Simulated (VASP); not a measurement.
# KNbO2 (Immm) in VASP: relaxation of cell and atoms with PBE

Aim: the relaxation of cell and atoms of KNbO2 with PBE.

Everything below comes from runs of VASP 6.6.1. Logs are shortened: lines on timing, memory, paths and dates and some standing lists are left out, and cuts for length are marked.

## (1) The cell of the first run

Symmetry: Immm, No. 71, orthorhombic system. Conventional cell: a = 4.288 Å, b = 4.595 Å, c = 7.119 Å, α = 90.00°, β = 90.00°, γ = 90.00°. Within 3.0 Å of K (site symmetry mmm) lie 4 O at 2.26 Å. Within 2.1 Å of Nb (site symmetry mmm) lie 2 O at 1.59 Å. O (site symmetry m2m) has 1 O at 1.41 Å and 1 Nb at 1.59 Å within 1.9 Å.

The cell was generated, and may not be a known phase.

## (2) Relaxation of cell and atoms, PBE, collinear spin

Contents of INCAR:

```
PREC = Accurate ; ENCUT = 600
EDIFF = 1E-6 ; ISMEAR = 0
SIGMA = 0.1 ; LREAL = F
LASPH = T ; NELM = 150
ALGO = Normal ; ISIF = 3
LWAVE = F ; LCHARG = F
ISPIN = 2 ; MAGMOM = 0 0.33 -0.04 -0.04
LORBIT = 11 ; LMAXMIX = 4
GGA = PE ; IBRION = 2
NSW = 90 ; EDIFFG = -0.04
```

Contents of KPOINTS:

```
Automatic mesh
0
Gamma
  6 6 6
```

Contents of POSCAR:

```
KNbO2
1.0
   -2.1442149400      2.2975117300      3.5595229300
    2.1442149400     -2.2975117300      3.5595229300
    2.1442149400      2.2975117300     -3.5595229300
K Nb O
1 1 2
Direct
    0.5000000000      0.5000000000      0.0000000000
    0.0000000000      0.0000000000      0.0000000000
    0.3462627900      0.0000000000      0.3462627900
    0.6537372100      0.0000000000      0.6537372100
```

Potentials or basis: VASP PAW PBE potentials, release 64 (K_sv, Nb_sv, O).

The run is started by

```
> cat potpaw_PBE.64/K_sv/POTCAR potpaw_PBE.64/Nb_sv/POTCAR potpaw_PBE.64/O/POTCAR > POTCAR
> mpirun -np 1 vasp_std > vasp.out
```

OUTCAR:

```text
PREC = Accurate
   ENCUT = 600
   EDIFF = 1E-6
   ISMEAR = 0
   LREAL = F
   LASPH = T
   NELM = 150
   ISIF = 3
   ISPIN = 2
   LORBIT = 11
   GGA = PE
   IBRION = 2
   NSW = 90
   EDIFFG = -0.04

 ion  position               nearest neighbor table
   1  0.500  0.500  0.000-   4 2.26   3 2.26   4 2.26   3 2.26   2 3.14   2 3.14   2 3.14   2 3.14

   2  0.000  0.000  0.000-   3 1.59   4 1.59   1 3.14   1 3.14   1 3.14   1 3.14
   3  0.346  0.000  0.346-   4 1.41   2 1.59   1 2.26   1 2.26
   4  0.654  0.000  0.654-   3 1.41   2 1.59   1 2.26   1 2.26

  LATTYP: Found a body centered orthorhombic cell.
 ALAT       =     4.2884298800
 B/A-ratio  =     1.0714932011
 C/A-ratio  =     1.6600588232

  Lattice vectors:

 A1 = (  -2.1442149400,   2.2975117300,   3.5595229300)
 A2 = (   2.1442149400,  -2.2975117300,   3.5595229300)
 A3 = (   2.1442149400,   2.2975117300,  -3.5595229300)

Analysis of symmetry for initial positions (statically):
=====================================================================
 Subroutine PRICEL returns:
 Original cell was already a primitive cell.

 Routine SETGRP: Setting up the symmetry group for a
 body centered orthorhombic supercell.

 Subroutine GETGRP returns: Found  8 space group operations
 (whereof  8 operations were pure point group operations)
 out of a pool of  8 trial point group operations.

The static configuration has the point symmetry D_2h.

Analysis of symmetry for dynamics (positions and initial velocities):
=====================================================================
 Subroutine PRICEL returns:
 Original cell was already a primitive cell.

 Routine SETGRP: Setting up the symmetry group for a
 body centered orthorhombic supercell.

 Subroutine GETGRP returns: Found  8 space group operations
 (whereof  8 operations were pure point group operations)
 out of a pool of  8 trial point group operations.

The dynamic configuration has the point symmetry D_2h.

Analysis of structural, dynamic, and magnetic symmetry:
=====================================================================
 Subroutine PRICEL returns:
 Original cell was already a primitive cell.

 Routine SETGRP: Setting up the symmetry group for a
 body centered orthorhombic supercell.

 Subroutine GETGRP returns: Found  8 space group operations
 (whereof  8 operations were pure point group operations)
 out of a pool of  8 trial point group operations.

The overall configuration has the point symmetry D_2h.

 Subroutine INISYM returns: Found  8 space group operations
 (whereof  8 operations are pure point group operations),
 and found     1 'primitive' translations

----------------------------------------------------------------------------------------

                                     Primitive cell

  volume of cell :      70.1420

  direct lattice vectors                    reciprocal lattice vectors
    -2.144214940  2.297511730  3.559522930     0.000000000  0.217626745  0.140468262
     2.144214940 -2.297511730  3.559522930     0.233185578  0.000000000  0.140468262
     2.144214940  2.297511730 -3.559522930     0.233185578  0.217626745  0.000000000

  length of vectors
     4.748307209  4.748307209  4.748307209     0.259022649  0.272225727  0.318962245

  position of ions in fractional coordinates (direct lattice)
     0.500000000  0.500000000  0.000000000
     0.000000000  0.000000000  0.000000000
     0.346262790  0.000000000  0.346262790
     0.653737210  0.000000000  0.653737210

  ion indices of the primitive-cell ions
   primitive index   ion index
                 1           1
                 2           2
                 3           3
                 4           4

----------------------------------------------------------------------------------------

 KPOINTS: Automatic mesh

Automatic generation of k-mesh.
 Grid dimensions read from file:
 generate k-points for:    6    6    6

 Generating k-lattice:

  Cartesian coordinates                     Fractional coordinates (reciprocal lattice)
     0.000000000  0.036271124  0.023411377     0.166666667  0.000000000 -0.000000000
     0.038864263  0.000000000  0.023411377     0.000000000  0.166666667 -0.000000000
     0.038864263  0.036271124  0.000000000     0.000000000  0.000000000  0.166666667

  Length of vectors
     0.043170442  0.045370954  0.053160374

  Shift w.r.t. Gamma in fractional coordinates (k-lattice)
     0.000000000  0.000000000  0.000000000

 Subroutine IBZKPT returns following result:
 ===========================================

 Found     46 irreducible k-points:

 Following reciprocal coordinates:
            Coordinates               Weight
  0.000000  0.000000  0.000000      1.000000
  0.166667 -0.000000  0.000000      4.000000
  0.333333 -0.000000  0.000000      4.000000
  0.500000 -0.000000  0.000000      2.000000
 -0.000000  0.166667  0.000000      4.000000
  0.166667  0.166667  0.000000      8.000000
[... 16 lines left out ...]
 -0.166667  0.166667  0.166667      2.000000
  0.166667  0.333333  0.166667      4.000000
 [... further k-points ...]
   k-points           NKPTS =     46   k-points in BZ     NKDIM =     46   number of bands    NBANDS=     21
   number of dos      NEDOS =    301   number of ions     NIONS =      4
   total plane-waves  NPLWV =  64000
   dimension x,y,z NGX =    40 NGY =   40 NGZ =   40
   dimension x,y,z NGXF=    80 NGYF=   80 NGZF=   80
   ions per type =               1   1   2
   NGX,Y,Z   is equivalent  to a cutoff of  14.00, 14.00, 14.00 a.u.
   NGXF,Y,Z  is equivalent  to a cutoff of  28.01, 28.01, 28.01 a.u.
 SYSTEM =  unknown system
   PREC   = accura    normal or accurate (medium, high low for compatibility)
   ISTART =      0    job   : 0-new  1-cont  2-samecut
   ICHARG =      2    charge: 1-file 2-atom 10-const
   ISPIN  =      2    spin polarized calculation?
   LNONCOLLINEAR =      F non collinear calculations
   LSORBIT =      F    spin-orbit coupling
   LASPH  =      T    aspherical Exc in radial PAW
   ENCUT  =  600.0 eV  44.10 Ry    6.64 a.u.   9.48  9.48  9.48*2*pi/ulx,y,z
   NELM   =    150;   NELMIN=  2; NELMDL= -5     # of ELM steps
   EDIFF  = 0.1E-05   stopping-criterion for ELM
   LREAL  =      F    real-space projection
   EDIFFG = -.4E-01   stopping-criterion for IOM
   NSW    =     90    number of steps for IOM
   IBRION =      2    ionic relax: 0-MD 1-quasi-New 2-CG
   NFREE  =      1    steps in history (QN), initial steepest desc. (CG)
   ISIF   =      3    stress and relaxation
   ISYM   =      2    0-nonsym 1-usesym 2-fastsym
   POTIM  = 0.5000    time-step for ionic-motion
   TEBEG  =    0.0;   TEEND  =   0.0 temperature during run
   PSTRESS=    0.0 pullay stress
   NELECT =      34.0000    total number of electrons
   NUPDOWN=      -1.0000    fix difference up-down
   EMIN   =  10.00;   EMAX   =-10.00  energy-range for DOS
   EFERMI =   0.00;   METHOD = LEGACY
   ISMEAR =     0;   SIGMA  =   0.10  broadening in eV -4-tet -1-fermi 0-gaus
   EFERMI_NEDOS =   21; number of points for ismear=-14 and -15
   IALGO  =     38    algorithm
   IMIX   =      4    mixing-type and parameters
     AMIX     =   0.40;   BMIX     =  1.00
     AMIX_MAG =   1.60;   BMIX_MAG =  1.00
  volume/ion in A,a.u.               =      17.54       118.34
  Fermi-wavevector in a.u.,A,eV,Ry     =   1.286003  2.430193 22.501353  1.653803
  Thomas-Fermi vector in A             =   2.418103
   LORBIT       =     11    0 simple, 1 ext, 2 COOP (PROOUT), +10 PAW based schemes
   GGA     = PE    functional components
   LHFCALC =     F    Hartree Fock is set to
   AEXX    =    0.0000 exact exchange contribution
   IVDW    =     0    specifies the selected vdW correction
   LEPSILON=     F    determine dielectric tensor
   LRPA    =     F    only Hartree local field effects (RPA)
 conjugate gradient relaxation of ions
 spin polarized calculation
 Gauss-broadening in eV      SIGMA  =   0.10
  energy-cutoff  :      600.00
  volume of cell :       70.14
 maximum number of plane-waves:      2379
 NGX is ok and might be reduce to    40

--------------------------------------- Ionic step        1  -------------------------------------------

 number of electron      34.0000000 magnetization       0.3626903

 Free energy of the ion-electron system (eV)
  ---------------------------------------------------
  ext. energy  EPLUGINS =         0.00000000
  ---------------------------------------------------
  free energy    TOTEN  =       -15.76884678 eV

  energy without entropy =      -15.75186459  energy(sigma->0) =      -15.76035568

 E-fermi :   4.7799     XC(G=0):  -9.5295

 val. band max:        4.7741253194   @ k =   0.5000   0.5000   0.1667
 cond. band min:       4.7897578268   @ k =   0.5000  -0.3333   0.1667
 fundamental gap:      0.0156325074
 Fermi energy:         4.7799182708

 spin component 1

 k-point     1 :       0.0000    0.0000    0.0000
  band No.  band energies     occupation
      1     -50.9008      1.00000
      2     -30.0942      1.00000
      3     -26.6198      1.00000
      4     -26.5955      1.00000
      5     -25.7730      1.00000
      6     -20.9708      1.00000
[... 1256 lines left out ...]
  FREE ENERGIE OF THE ION-ELECTRON SYSTEM (eV)
  ---------------------------------------------------
  free  energy   TOTEN  =       -11.9324458299 eV

  energy  without entropy=      -11.9003514072  energy(sigma->0) =      -11.91639862

 E-fermi :  -0.2705     XC(G=0):  -6.5445

 val. band max:       -0.2734196024   @ k =  -0.1667   0.3333   0.0000
 cond. band min:      -0.2701476929   @ k =  -0.3333  -0.3333   0.1667
 fundamental gap:      0.0032719095
 Fermi energy:        -0.2704524697

 spin component 1

 k-point     1 :       0.0000    0.0000    0.0000
  band No.  band energies     occupation
      1     -55.6239      1.00000
      2     -31.9396      1.00000
      3     -31.9090      1.00000
      4     -31.7847      1.00000
      5     -30.6845      1.00000
      6     -17.2135      1.00000
[... 1145 lines left out ...]
     20       2.8154      0.00000
     21       3.3209      0.00000

 [... further k-points ...]

[... ionic steps 4 to 42 ...]

--------------------------------------- Ionic step       43  -------------------------------------------

 number of electron      34.0000007 magnetization       1.6257197

------------------------ aborting loop because EDIFF is reached ----------------------------------------
[... 71 lines left out ...]
--------------------------------------- Ionic step       45  -------------------------------------------

 number of electron      34.0000004 magnetization       1.6201495

 Free energy of the ion-electron system (eV)
  ---------------------------------------------------
  ext. energy  EPLUGINS =         0.00000000
  ---------------------------------------------------
  free energy    TOTEN  =       -24.42249307 eV

  energy without entropy =      -24.40781855  energy(sigma->0) =      -24.41515581

 E-fermi :   0.6808     XC(G=0):  -7.7942

 val. band max:        0.6671429592   @ k =  -0.1667   0.3333   0.1667
 cond. band min:       0.6859604214   @ k =  -0.1667   0.1667  -0.0000
 fundamental gap:      0.0188174622
 Fermi energy:         0.6807965733

 spin component 1

 k-point     1 :       0.0000    0.0000    0.0000
  band No.  band energies     occupation
      1     -54.7200      1.00000
      2     -31.0315      1.00000
      3     -30.9648      1.00000
      4     -30.9638      1.00000
      5     -27.3714      1.00000
      6     -16.4689      1.00000
[... 1178 lines left out ...]
  FREE ENERGIE OF THE ION-ELECTRON SYSTEM (eV)
  ---------------------------------------------------
  free  energy   TOTEN  =       -24.4224930708 eV

  energy  without entropy=      -24.4078185521  energy(sigma->0) =      -24.41515581

 reached required accuracy - stopping structural energy minimisation

 total charge

# of ion       s       p       d       tot
------------------------------------------
    1        1.964   5.598   0.051   7.613
    2        2.166   6.065   2.419  10.650
    3        1.617   3.438   0.000   5.055
    4        1.617   3.438   0.000   5.055
--------------------------------------------------
tot          7.365  18.539   2.470  28.374

 magnetization (x)

# of ion       s       p       d       tot
------------------------------------------
    1        0.001   0.002   0.002   0.005
    2        0.062   0.007   0.953   1.021
    3        0.000  -0.037   0.000  -0.037
    4        0.000  -0.037   0.000  -0.037
--------------------------------------------------
tot          0.063  -0.065   0.955   0.953
```

It took 1.6 h on 1 thread of Intel Xeon 6975P-C (Granite Rapids), shared host; peak memory 0.45 GiB.

What came out:

```
Free energy                                           : -24.4225 eV
Relaxed volume                                        : 25.21 Å³/atom
Relaxed cell                                          : a = 5.517 Å, b = 5.517 Å, c = 5.517 Å, α = 139.95°, β = 102.71°, γ = 90.84°
Space group after relaxing (to 0.1 Å)                 : Immm (No. 71)
Pressure after relaxing                               : 0.0 GPa
Largest force after relaxing                          : 0.037 eV/Å
Net moment                                            : 1.62 μB per cell
Site moments                                          : K +0.01; Nb +1.02; O -0.04 μB
Valence electrons inside the program's atomic spheres : K 7.61; Nb 10.65; O 5.05
```

Forces in eV/Å, atoms in the order of the input:
```
K    0.000  0.000  0.000
Nb   0.000  0.000  0.000
O    0.000  0.037  0.000
O    0.000 -0.037  0.000
```

Final structure:
```
K Nb O
1.0
    -1.88931    3.44531    3.87226
     1.88931   -3.44531    3.87226
     1.88931    3.44531   -3.87226
K Nb O
1 1 2
Direct
  0.50000 0.50000 0.00000
  0.00000 0.00000 0.00000
  0.26496 0.00000 0.26496
  0.73504 0.00000 0.73504
```

Caveat: the volume moved by over 15 % at a fixed basis, so the end points are rough.
